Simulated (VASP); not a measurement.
# AlCu (rocksalt type) (Fm-3m) in VASP: further runs, part 2 of 2

VASP 6.6.1. Earlier steps stand in the parts before.

### Step 3. Single point, LDA

This run uses another cell than the first one, of 14.96 Å³/atom.

The input, INCAR:

```
SYSTEM = AlCu
ALGO = Normal
EDIFF = 1E-6
ENCUT = 600
GGA_COMPAT = .FALSE.
ISIF = 2
ISMEAR = -1
LASPH = .TRUE.
LCHARG = .FALSE.
LREAL = .FALSE.
LWAVE = .FALSE.
NBANDS = 14
NELM = 120
PREC = Accurate
SIGMA = 0.08
```

The input, KPOINTS:

```
k-points
0
G
  14 14 14
  0 0 0
```

The input, POSCAR:

```
AlCu
1.0
    0.0000000000      2.4641311646      2.4641311646
    2.4641311646      0.0000000000      2.4641311646
    2.4641311646      2.4641311646      0.0000000000
Cu Al
1 1
Direct
    0.0000000000      0.0000000000      0.0000000000
    0.5000000000      0.5000000000      0.5000000000
```

Potentials or basis: VASP PAW LDA potentials, release 64 (Cu, Al).

On the command line:

```console
cat potpaw_LDA.64/Cu/POTCAR potpaw_LDA.64/Al/POTCAR > POTCAR
mpirun -np 1 vasp_std > vasp.out
```

OUTCAR:

```text
SYSTEM = AlCu
   EDIFF = 1E-6
   ENCUT = 600
   ISIF = 2
   ISMEAR = -1
   LASPH = .TRUE.
   LREAL = .FALSE.
   NELM = 120
   PREC = Accurate

 ion  position               nearest neighbor table
   1  0.000  0.000  0.000-   2 2.46   2 2.46   2 2.46   2 2.46   2 2.46   2 2.46
   2  0.500  0.500  0.500-   1 2.46   1 2.46   1 2.46   1 2.46   1 2.46   1 2.46

  LATTYP: Found a face centered cubic cell.
 ALAT       =     4.9282623292

  Lattice vectors:

 A1 = (   0.0000000000,   2.4641311646,   2.4641311646)
 A2 = (   2.4641311646,   0.0000000000,   2.4641311646)
 A3 = (   2.4641311646,   2.4641311646,   0.0000000000)

Analysis of symmetry for initial positions (statically):
=====================================================================
 Subroutine PRICEL returns:
 Original cell was already a primitive cell.

 Routine SETGRP: Setting up the symmetry group for a
 face centered cubic supercell.

 Subroutine GETGRP returns: Found 48 space group operations
 (whereof 48 operations were pure point group operations)
 out of a pool of 48 trial point group operations.

The static configuration has the point symmetry O_h .

Analysis of symmetry for dynamics (positions and initial velocities):
=====================================================================
 Subroutine PRICEL returns:
 Original cell was already a primitive cell.

 Routine SETGRP: Setting up the symmetry group for a
 face centered cubic supercell.

 Subroutine GETGRP returns: Found 48 space group operations
 (whereof 48 operations were pure point group operations)
 out of a pool of 48 trial point group operations.

The dynamic configuration has the point symmetry O_h .

 Subroutine INISYM returns: Found 48 space group operations
 (whereof 48 operations are pure point group operations),
 and found     1 'primitive' translations

----------------------------------------------------------------------------------------

                                     Primitive cell

  volume of cell :      29.9241

  direct lattice vectors                    reciprocal lattice vectors
     0.000000000  2.464131165  2.464131165    -0.202911276  0.202911276  0.202911276
     2.464131165  0.000000000  2.464131165     0.202911276 -0.202911276  0.202911276
     2.464131165  2.464131165  0.000000000     0.202911276  0.202911276 -0.202911276

  length of vectors
     3.484807712  3.484807712  3.484807712     0.351452640  0.351452640  0.351452640

  position of ions in fractional coordinates (direct lattice)
     0.000000000  0.000000000  0.000000000
     0.500000000  0.500000000  0.500000000

  ion indices of the primitive-cell ions
   primitive index   ion index
                 1           1
                 2           2

----------------------------------------------------------------------------------------

 KPOINTS: k-points

Automatic generation of k-mesh.
 Grid dimensions read from file:
 generate k-points for:   14   14   14

 Generating k-lattice:

  Cartesian coordinates                     Fractional coordinates (reciprocal lattice)
    -0.014493663  0.014493663  0.014493663     0.071428571  0.000000000  0.000000000
     0.014493663 -0.014493663  0.014493663     0.000000000  0.071428571  0.000000000
     0.014493663  0.014493663 -0.014493663     0.000000000  0.000000000  0.071428571

  Length of vectors
     0.025103760  0.025103760  0.025103760

  Shift w.r.t. Gamma in fractional coordinates (k-lattice)
     0.000000000  0.000000000  0.000000000

 Subroutine IBZKPT returns following result:
 ===========================================

 Found    104 irreducible k-points:

 Following reciprocal coordinates:
            Coordinates               Weight
  0.000000  0.000000  0.000000      1.000000
  0.071429  0.000000  0.000000      8.000000
  0.142857  0.000000  0.000000      8.000000
  0.214286  0.000000  0.000000      8.000000
  0.285714  0.000000  0.000000      8.000000
  0.357143  0.000000  0.000000      8.000000
[... 16 lines left out ...]
  0.214286  0.142857  0.000000     24.000000
  0.285714  0.142857  0.000000     24.000000
 [... further k-points ...]
   k-points           NKPTS =    104   k-points in BZ     NKDIM =    104   number of bands    NBANDS=     14
   number of dos      NEDOS =    301   number of ions     NIONS =      2
   total plane-waves  NPLWV =  21952
   dimension x,y,z NGX =    28 NGY =   28 NGZ =   28
   dimension x,y,z NGXF=    56 NGYF=   56 NGZF=   56
   ions per type =               1   1
   NGX,Y,Z   is equivalent  to a cutoff of  13.36, 13.36, 13.36 a.u.
   NGXF,Y,Z  is equivalent  to a cutoff of  26.72, 26.72, 26.72 a.u.
 SYSTEM =  AlCu
   PREC   = accura    normal or accurate (medium, high low for compatibility)
   ISTART =      0    job   : 0-new  1-cont  2-samecut
   ICHARG =      2    charge: 1-file 2-atom 10-const
   ISPIN  =      1    spin polarized calculation?
   LNONCOLLINEAR =      F non collinear calculations
   LSORBIT =      F    spin-orbit coupling
   LASPH  =      T    aspherical Exc in radial PAW
   ENCUT  =  600.0 eV  44.10 Ry    6.64 a.u.   6.96  6.96  6.96*2*pi/ulx,y,z
   NELM   =    120;   NELMIN=  2; NELMDL= -5     # of ELM steps
   EDIFF  = 0.1E-05   stopping-criterion for ELM
   LREAL  =      F    real-space projection
   EDIFFG = 0.1E-04   stopping-criterion for IOM
   NSW    =      0    number of steps for IOM
   IBRION =     -1    ionic relax: 0-MD 1-quasi-New 2-CG
   NFREE  =      0    steps in history (QN), initial steepest desc. (CG)
   ISIF   =      2    stress and relaxation
   ISYM   =      2    0-nonsym 1-usesym 2-fastsym
   POTIM  = 0.5000    time-step for ionic-motion
   TEBEG  =    0.0;   TEEND  =   0.0 temperature during run
   PSTRESS=    0.0 pullay stress
   NELECT =      14.0000    total number of electrons
   NUPDOWN=      -1.0000    fix difference up-down
   EMIN   =  10.00;   EMAX   =-10.00  energy-range for DOS
   EFERMI =   0.00;   METHOD = LEGACY
   ISMEAR =    -1;   SIGMA  =   0.08  broadening in eV -4-tet -1-fermi 0-gaus
   EFERMI_NEDOS =   21; number of points for ismear=-14 and -15
   IALGO  =     38    algorithm
   IMIX   =      4    mixing-type and parameters
     AMIX     =   0.40;   BMIX     =  1.00
     AMIX_MAG =   1.60;   BMIX_MAG =  1.00
  volume/ion in A,a.u.               =      14.96       100.97
  Fermi-wavevector in a.u.,A,eV,Ry     =   1.270897  2.401647 21.975847  1.615179
  Thomas-Fermi vector in A             =   2.403859
   LORBIT       =      0    0 simple, 1 ext, 2 COOP (PROOUT), +10 PAW based schemes
   GGA     = CA    functional components
   LHFCALC =     F    Hartree Fock is set to
   AEXX    =    0.0000 exact exchange contribution
   IVDW    =     0    specifies the selected vdW correction
   LEPSILON=     F    determine dielectric tensor
   LRPA    =     F    only Hartree local field effects (RPA)
 non-spin polarized calculation
  energy-cutoff  :      600.00
  volume of cell :       29.92
 maximum number of plane-waves:      1012
   NGX = 13   NGY = 13   NGZ = 13

 number of electron      13.9999999 magnetization

 Free energy of the ion-electron system (eV)
  ---------------------------------------------------
  ext. energy  EPLUGINS =         0.00000000
  ---------------------------------------------------
  free energy    TOTEN  =        -8.41982471 eV

  energy without entropy =       -8.40265360  energy(sigma->0) =       -8.41123916

 E-fermi :   7.0292     XC(G=0): -11.1764

 val. band max:        6.9738594189   @ k =  -0.4286   0.4286   0.1429
 cond. band min:       7.0305277973   @ k =  -0.2857   0.2857   0.0714
 fundamental gap:      0.0566683784
 Fermi energy:         7.0292034404

 k-point     1 :       0.0000    0.0000    0.0000
  band No.  band energies     occupation
      1      -3.0358      2.00000
      2       3.1777      2.00000
      3       3.1777      2.00000
      4       3.1977      2.00000
      5       3.1977      2.00000
      6       3.1977      2.00000
      7      12.7839      0.00000
      8      12.7839      0.00000
      9      12.7839      0.00000
     10      16.5208      0.00000
     11      16.5208      0.00000
     12      16.5208      0.00000
     13      18.3128      0.00000
     14      20.6440      0.00000
[... 375 lines left out ...]
 k-point    24 :       0.2857    0.1429    0.0000
  band No.  band energies     occupation
      1      -1.6650      2.00000
      2       2.8935      2.00000
      3       2.9974      2.00000
      4       3.1376      2.00000
      5       3.3892      2.00000
      6       3.4345      2.00000
      7       8.3106      0.00000
      8      10.6034      0.00000
      9      12.5832      0.00000
     10      12.7890      0.00000
     11      15.2898      0.00000
     12      18.3005      0.00000
     13      18.5369      0.00000
     14      20.9306      0.00000

 [... further k-points ...]
[... 5 lines left out ...]
  --------------------------------------------------------------------------------------
  -------------------------------------------------------------------------------------
  Total        0.0575986      0.0575986      0.0575986      0.0000000      0.0000000      0.0000000
  in kB        3.0839031      3.0839031      3.0839031      0.0000000      0.0000000      0.0000000
  external PRESSURE =       3.0839031 kB  Pullay stress =       0.0000000 kB

 VOLUME and BASIS-vectors are now :
 -----------------------------------------------------------------------------
  energy-cutoff  :      600.00
  volume of cell :       29.92
      direct lattice vectors                 reciprocal lattice vectors
     0.000000000  2.464131165  2.464131165    -0.202911276  0.202911276  0.202911276
     2.464131165  0.000000000  2.464131165     0.202911276 -0.202911276  0.202911276
     2.464131165  2.464131165  0.000000000     0.202911276  0.202911276 -0.202911276

 POSITION                                       TOTAL-FORCE (eV/Angst)
 -----------------------------------------------------------------------------------
      0.00000      0.00000      0.00000         0.000000      0.000000     -0.000000
      2.46413      2.46413      2.46413         0.000000     -0.000000      0.000000
 -----------------------------------------------------------------------------------
    total drift:                               -0.000000     -0.000000      0.000000

  FREE ENERGIE OF THE ION-ELECTRON SYSTEM (eV)
  ---------------------------------------------------
  free  energy   TOTEN  =        -8.4198247134 eV

  energy  without entropy=       -8.4026535976  energy(sigma->0) =       -8.41123916
```

stdout:

```text
POSCAR found type information on POSCAR CuAl
 POSCAR found :  2 types and       2 ions
 scaLAPACK will be used
 LDA part: xc-table for (Slater(with rela. corr.)+CA(PZ))
 , standard interpolation
 POSCAR, INCAR and KPOINTS ok, starting setup
 FFT: planning ... GRIDC
 FFT: planning ... GRID_SOFT
 FFT: planning ... GRID
 WAVECAR not read
 entering main loop
```

It took 45 s on 1 thread of Intel Xeon 8481C, shared host; peak memory 0.18 GiB.

What came out:

- Free energy: -8.4198 eV
- Pressure: 0.3 GPa
- Band gap on the k mesh: zero (bands 7 and 8 overlap by 7.31 eV)

### Step 4. Single point, LDA (10.77 Å³/atom)

This run uses another cell than the first one, of 10.77 Å³/atom.

The input, INCAR:

```
SYSTEM = AlCu
PREC     = Accurate       ! precision mode
ENCUT    = 600            ! plane-wave cutoff, eV
EDIFF    = 1E-6           ! SCF threshold, eV
ISMEAR   = -1             ! smearing method
SIGMA    = 0.08           ! smearing width, eV
LREAL    = .FALSE.        ! projectors in reciprocal space
LASPH    = .TRUE.         ! aspherical terms in the spheres
NELM     = 120            ! most SCF steps
ALGO     = Normal         ! electronic algorithm
ISIF     = 2              ! what is computed and relaxed
LWAVE    = .FALSE.        ! write WAVECAR
LCHARG   = .FALSE.        ! write CHGCAR
GGA      = CA             ! functional
NBANDS   = 14             ! bands
GGA_COMPAT= .FALSE.
```

The input, KPOINTS:

```
regular mesh
0
G
  14 14 14
  0 0 0
```

The input, POSCAR:

```
AlCu
1.0
    0.0000000000      2.2085538194      2.2085538194
    2.2085538194      0.0000000000      2.2085538194
    2.2085538194      2.2085538194      0.0000000000
Cu Al
1 1
Direct
    0.0000000000      0.0000000000      0.0000000000
    0.5000000000      0.5000000000      0.5000000000
```

On the command line:

```console
cat potpaw_LDA.64/Cu/POTCAR potpaw_LDA.64/Al/POTCAR > POTCAR
mpirun -np 1 vasp_std > vasp.out
```

Wall time 76 s (1 thread of Intel Xeon 8481C, shared host); peak memory 0.17 GiB.

The run converged. Its results:

```
Free energy            : -7.1328 eV
Pressure               : 65.4 GPa
Band gap on the k mesh : zero (bands 7 and 8 overlap by 9.33 eV)
```

Levels at points of the mesh, in eV from the Fermi level:
```csv
k point,band 5,band 6,band 7,band 8,band 9,band 10
"(0.00, 0.00, 0.00)",-5.38,-5.38,7.63,7.63,7.63,10.61
"(0.50, 0.00, 0.00)",-4.68,-4.68,-3.46,6.25,6.25,8.69
"(0.50, 0.50, 0.00)",-4.49,-4.49,-2.27,1.06,1.06,5.59
```

Caveat: the cell stands under pressure.

### Step 5. Summary

```csv
cell,gap on the mesh (eV),pressure (GPa)
"a = 3.414 Å, angles 60.0°, 2 atoms",none,7.1
"a = 3.485 Å, angles 60.0°, 2 atoms",none,0.3
"a = 3.123 Å, angles 60.0°, 2 atoms",none,65.4
```

Alike in all rows: task single point; level LDA; potentials or basis VASP PAW LDA potentials, release 64 (Cu, Al); no spin polarisation; k mesh 14 × 14 × 14; cutoff (eV) 600; smearing fermi-dirac 0.08 eV.

Caveats: the cell stands under pressure (at least some runs).

Total energies depend on the potentials used, so only differences within one code and one set of settings carry meaning.

The gap in the log of VASP goes by the Fermi energy; the results here count the filled bands.